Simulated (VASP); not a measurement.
# CoO (Fm-3m) in VASP: single point with LDA

Aim: the single point of CoO with LDA.

All numbers are computed with VASP 6.6.1; they aren't measurements. Logs are shortened: lines on timing, memory, paths and dates and some standing lists are left out, and cuts for length are marked.

### Step 1. The cell of the first run

It takes space group Fm-3m (No. 225, cubic). Conventional cell: a = 4.263 Å, b = 4.263 Å, c = 4.263 Å, α = 90.00°, β = 90.00°, γ = 90.00°. Co (site symmetry m-3m) has 6 O at 2.13 Å within 2.8 Å. Within 2.8 Å of O (site symmetry m-3m) lie 6 Co at 2.13 Å.

### Step 2. Single point, LDA, collinear spin, ferromagnetic start

The input, INCAR:

```
PREC     = Accurate       # precision mode
ENCUT    = 600            # plane-wave cutoff, eV
EDIFF    = 1E-6           # SCF threshold, eV
ISMEAR   = 1              # smearing method
SIGMA    = 0.1            # smearing width, eV
LREAL    = False          # projectors in reciprocal space
LASPH    = True           # aspherical terms in the spheres
NELM     = 200            # most SCF steps
ALGO     = Normal         # electronic algorithm
ISIF     = 2              # what is computed and relaxed
LWAVE    = False          # write WAVECAR
LCHARG   = False          # write CHGCAR
ISPIN    = 2              # spin polarisation
MAGMOM   = 1.8 0          # initial moments
LORBIT   = 11             # projections on sites
LMAXMIX  = 4              # l up to which the mixer works
NBANDS   = 18             # bands
GGA_COMPAT= False
```

The input, KPOINTS:

```
Automatic mesh
0
Gamma
  9 9 9
```

The input, POSCAR:

```
CoO
1.0
    0.0000000000      2.1315000000      2.1315000000
    2.1315000000      0.0000000000      2.1315000000
    2.1315000000      2.1315000000      0.0000000000
Co O
1 1
Direct
    0.0000000000      0.0000000000      0.0000000000
    0.5000000000      0.5000000000      0.5000000000
```

Potentials or basis: VASP PAW LDA potentials, release 64 (Co, O).

Command:

```bash
$ cat potpaw_LDA.64/Co/POTCAR potpaw_LDA.64/O/POTCAR > POTCAR
$ mpirun -np 1 vasp_std > vasp.out
```

OUTCAR:

```text
PREC = Accurate
   ENCUT = 600
   EDIFF = 1E-6
   ISMEAR = 1
   LREAL = False
   LASPH = True
   NELM = 200
   ISIF = 2
   ISPIN = 2
   LORBIT = 11

 ion  position               nearest neighbor table
   1  0.000  0.000  0.000-   2 2.13   2 2.13   2 2.13   2 2.13   2 2.13   2 2.13
   2  0.500  0.500  0.500-   1 2.13   1 2.13   1 2.13   1 2.13   1 2.13   1 2.13

  LATTYP: Found a face centered cubic cell.
 ALAT       =     4.2630000000

  Lattice vectors:

 A1 = (   0.0000000000,   2.1315000000,   2.1315000000)
 A2 = (   2.1315000000,   0.0000000000,   2.1315000000)
 A3 = (   2.1315000000,   2.1315000000,   0.0000000000)

Analysis of symmetry for initial positions (statically):
=====================================================================
 Subroutine PRICEL returns:
 Original cell was already a primitive cell.

 Routine SETGRP: Setting up the symmetry group for a
 face centered cubic supercell.

 Subroutine GETGRP returns: Found 48 space group operations
 (whereof 48 operations were pure point group operations)
 out of a pool of 48 trial point group operations.

The static configuration has the point symmetry O_h .

Analysis of symmetry for dynamics (positions and initial velocities):
=====================================================================
 Subroutine PRICEL returns:
 Original cell was already a primitive cell.

 Routine SETGRP: Setting up the symmetry group for a
 face centered cubic supercell.

 Subroutine GETGRP returns: Found 48 space group operations
 (whereof 48 operations were pure point group operations)
 out of a pool of 48 trial point group operations.

The dynamic configuration has the point symmetry O_h .

Analysis of structural, dynamic, and magnetic symmetry:
=====================================================================
 Subroutine PRICEL returns:
 Original cell was already a primitive cell.

 Routine SETGRP: Setting up the symmetry group for a
 face centered cubic supercell.

 Subroutine GETGRP returns: Found 48 space group operations
 (whereof 48 operations were pure point group operations)
 out of a pool of 48 trial point group operations.

The overall configuration has the point symmetry O_h .

 Subroutine INISYM returns: Found 48 space group operations
 (whereof 48 operations are pure point group operations),
 and found     1 'primitive' translations

----------------------------------------------------------------------------------------

                                     Primitive cell

  volume of cell :      19.3681

  direct lattice vectors                    reciprocal lattice vectors
     0.000000000  2.131500000  2.131500000    -0.234576589  0.234576589  0.234576589
     2.131500000  0.000000000  2.131500000     0.234576589 -0.234576589  0.234576589
     2.131500000  2.131500000  0.000000000     0.234576589  0.234576589 -0.234576589

  length of vectors
     3.014396208  3.014396208  3.014396208     0.406298571  0.406298571  0.406298571

  position of ions in fractional coordinates (direct lattice)
     0.000000000  0.000000000  0.000000000
     0.500000000  0.500000000  0.500000000

  ion indices of the primitive-cell ions
   primitive index   ion index
                 1           1
                 2           2

----------------------------------------------------------------------------------------

 KPOINTS: Automatic mesh

Automatic generation of k-mesh.
 Grid dimensions read from file:
 generate k-points for:    9    9    9

 Generating k-lattice:

  Cartesian coordinates                     Fractional coordinates (reciprocal lattice)
    -0.026064065  0.026064065  0.026064065     0.111111111  0.000000000  0.000000000
     0.026064065 -0.026064065  0.026064065     0.000000000  0.111111111  0.000000000
     0.026064065  0.026064065 -0.026064065     0.000000000  0.000000000  0.111111111

  Length of vectors
     0.045144286  0.045144286  0.045144286

  Shift w.r.t. Gamma in fractional coordinates (k-lattice)
     0.000000000  0.000000000  0.000000000

 Subroutine IBZKPT returns following result:
 ===========================================

 Found     35 irreducible k-points:

 Following reciprocal coordinates:
            Coordinates               Weight
  0.000000  0.000000  0.000000      1.000000
  0.111111  0.000000  0.000000      8.000000
  0.222222  0.000000  0.000000      8.000000
  0.333333  0.000000  0.000000      8.000000
  0.444444  0.000000  0.000000      8.000000
  0.111111  0.111111  0.000000      6.000000
[... 16 lines left out ...]
 -0.333333  0.333333  0.000000     12.000000
  0.444444  0.444444  0.000000      6.000000
 [... further k-points ...]
   k-points           NKPTS =     35   k-points in BZ     NKDIM =     35   number of bands    NBANDS=     18
   number of dos      NEDOS =    301   number of ions     NIONS =      2
   total plane-waves  NPLWV =  13824
   dimension x,y,z NGX =    24 NGY =   24 NGZ =   24
   dimension x,y,z NGXF=    48 NGYF=   48 NGZF=   48
   ions per type =               1   1
   NGX,Y,Z   is equivalent  to a cutoff of  13.24, 13.24, 13.24 a.u.
   NGXF,Y,Z  is equivalent  to a cutoff of  26.47, 26.47, 26.47 a.u.
 SYSTEM =  unknown system
   PREC   = accura    normal or accurate (medium, high low for compatibility)
   ISTART =      0    job   : 0-new  1-cont  2-samecut
   ICHARG =      2    charge: 1-file 2-atom 10-const
   ISPIN  =      2    spin polarized calculation?
   LNONCOLLINEAR =      F non collinear calculations
   LSORBIT =      F    spin-orbit coupling
   LASPH  =      T    aspherical Exc in radial PAW
   ENCUT  =  600.0 eV  44.10 Ry    6.64 a.u.   6.02  6.02  6.02*2*pi/ulx,y,z
   NELM   =    200;   NELMIN=  2; NELMDL= -5     # of ELM steps
   EDIFF  = 0.1E-05   stopping-criterion for ELM
   LREAL  =      F    real-space projection
   EDIFFG = 0.1E-04   stopping-criterion for IOM
   NSW    =      0    number of steps for IOM
   IBRION =     -1    ionic relax: 0-MD 1-quasi-New 2-CG
   NFREE  =      0    steps in history (QN), initial steepest desc. (CG)
   ISIF   =      2    stress and relaxation
   ISYM   =      2    0-nonsym 1-usesym 2-fastsym
   POTIM  = 0.5000    time-step for ionic-motion
   TEBEG  =    0.0;   TEEND  =   0.0 temperature during run
   PSTRESS=    0.0 pullay stress
   NELECT =      15.0000    total number of electrons
   NUPDOWN=      -1.0000    fix difference up-down
   EMIN   =  10.00;   EMAX   =-10.00  energy-range for DOS
   EFERMI =   0.00;   METHOD = LEGACY
   ISMEAR =     1;   SIGMA  =   0.10  broadening in eV -4-tet -1-fermi 0-gaus
   EFERMI_NEDOS =   21; number of points for ismear=-14 and -15
   IALGO  =     38    algorithm
   IMIX   =      4    mixing-type and parameters
     AMIX     =   0.40;   BMIX     =  1.00
     AMIX_MAG =   1.60;   BMIX_MAG =  1.00
  volume/ion in A,a.u.               =       9.68        65.35
  Fermi-wavevector in a.u.,A,eV,Ry     =   1.503407  2.841027 30.752334  2.260233
  Thomas-Fermi vector in A             =   2.614521
   LORBIT       =     11    0 simple, 1 ext, 2 COOP (PROOUT), +10 PAW based schemes
   GGA     = CA    functional components
   LHFCALC =     F    Hartree Fock is set to
   AEXX    =    0.0000 exact exchange contribution
   IVDW    =     0    specifies the selected vdW correction
   LEPSILON=     F    determine dielectric tensor
   LRPA    =     F    only Hartree local field effects (RPA)
 spin polarized calculation
 Methfessel and Paxton  Order N= 1 SIGMA  =   0.10
  energy-cutoff  :      600.00
  volume of cell :       19.37
 maximum number of plane-waves:       656
   NGX = 13   NGY = 13   NGZ = 13

 number of electron      15.0000007 magnetization       2.7330796

 Free energy of the ion-electron system (eV)
  ---------------------------------------------------
  ext. energy  EPLUGINS =         0.00000000
  ---------------------------------------------------
  free energy    TOTEN  =       -14.64294549 eV

  energy without entropy =      -14.64620681  energy(sigma->0) =      -14.64403260

 E-fermi :   7.6144     XC(G=0): -12.8750

 val. band max:        7.6101415240   @ k =   0.4444   0.3333   0.1111
 cond. band min:       7.6258590801   @ k =  -0.3333   0.1111   0.0000
 fundamental gap:      0.0157175561
 Fermi energy:         7.6144029388

 spin component 1

 k-point     1 :       0.0000    0.0000    0.0000
  band No.  band energies     occupation
      1     -12.4511      1.00000
      2       4.3097      1.00000
      3       4.3097      1.00000
      4       4.3097      1.00000
      5       4.6634      1.00000
      6       4.6634      1.00000
[... 10 lines left out ...]
     17      28.7914      0.00000
     18      32.3321      0.00000
[... 463 lines left out ...]
 k-point    24 :       0.4444    0.4444    0.0000
  band No.  band energies     occupation
      1     -11.1861      1.00000
      2       0.5994      1.00000
      3       3.0988      1.00000
      4       3.0988      1.00000
      5       3.7980      1.00000
      6       5.0285      1.00000
[... 10 lines left out ...]
     17      38.7531      0.00000
     18      38.7531      0.00000

 [... further k-points ...]

 spin component 2

 k-point     1 :       0.0000    0.0000    0.0000
  band No.  band energies     occupation
      1     -11.9722      1.00000
      2       4.8467      1.00000
      3       4.8467      1.00000
      4       4.8467      1.00000
      5       6.5138      1.00000
      6       6.5138      1.00000
[... 10 lines left out ...]
     17      29.5712      0.00000
     18      33.0837      0.00000
[... 463 lines left out ...]
 k-point    24 :       0.4444    0.4444    0.0000
  band No.  band energies     occupation
      1     -10.6525      1.00000
      2       1.0620      1.00000
      3       3.6191      1.00000
      4       3.6191      1.00000
      5       5.4066      1.00000
      6       7.6058      0.57238
[... 10 lines left out ...]
     17      38.9827      0.00000
     18      38.9827      0.00000

 [... further k-points ...]
[... 5 lines left out ...]
  --------------------------------------------------------------------------------------
  -------------------------------------------------------------------------------------
  Total       -2.5861071     -2.5861071     -2.5861071      0.0000000      0.0000000     -0.0000000
  in kB     -213.9296997   -213.9296997   -213.9296997      0.0000000      0.0000000     -0.0000000
  external PRESSURE =    -213.9296997 kB  Pullay stress =       0.0000000 kB

 VOLUME and BASIS-vectors are now :
 -----------------------------------------------------------------------------
  energy-cutoff  :      600.00
  volume of cell :       19.37
      direct lattice vectors                 reciprocal lattice vectors
     0.000000000  2.131500000  2.131500000    -0.234576589  0.234576589  0.234576589
     2.131500000  0.000000000  2.131500000     0.234576589 -0.234576589  0.234576589
     2.131500000  2.131500000  0.000000000     0.234576589  0.234576589 -0.234576589

 POSITION                                       TOTAL-FORCE (eV/Angst)
 -----------------------------------------------------------------------------------
      0.00000      0.00000      0.00000        -0.000000     -0.000000     -0.000000
      2.13150      2.13150      2.13150         0.000000      0.000000      0.000000
 -----------------------------------------------------------------------------------
    total drift:                                0.000000     -0.000000     -0.000000

  FREE ENERGIE OF THE ION-ELECTRON SYSTEM (eV)
  ---------------------------------------------------
  free  energy   TOTEN  =       -14.6429454912 eV

  energy  without entropy=      -14.6462068058  energy(sigma->0) =      -14.64403260

 total charge

# of ion       s       p       d       tot
------------------------------------------
    1        0.295   0.356   7.187   7.837
    2        1.543   3.378   0.000   4.921
--------------------------------------------------
tot          1.838   3.735   7.187  12.759

 magnetization (x)

# of ion       s       p       d       tot
------------------------------------------
    1        0.019   0.018   2.350   2.387
    2        0.028   0.258   0.000   0.286
--------------------------------------------------
tot          0.047   0.276   2.350   2.673
```

It took 18 s on 1 thread of Intel Xeon 8481C, shared host; peak memory 0.15 GiB.

What came out:

```
Free energy                                           : -14.6429 eV
Pressure                                              : -21.4 GPa
Net moment                                            : 2.73 μB per cell
Site moments                                          : Co +2.39; O +0.29 μB
Valence electrons inside the program's atomic spheres : Co 7.84; O 4.92
```

Caveat: the cell stands under tension; a cell with one magnetic atom can't hold antiferromagnetic order, which such compounds often take; semilocal functionals often make such compounds metallic where correlation or magnetic order opens a gap, which also shifts bond lengths. With open d or f shells a metallic result of LDA can be an artefact of self-interaction; +U or a hybrid may open a gap.
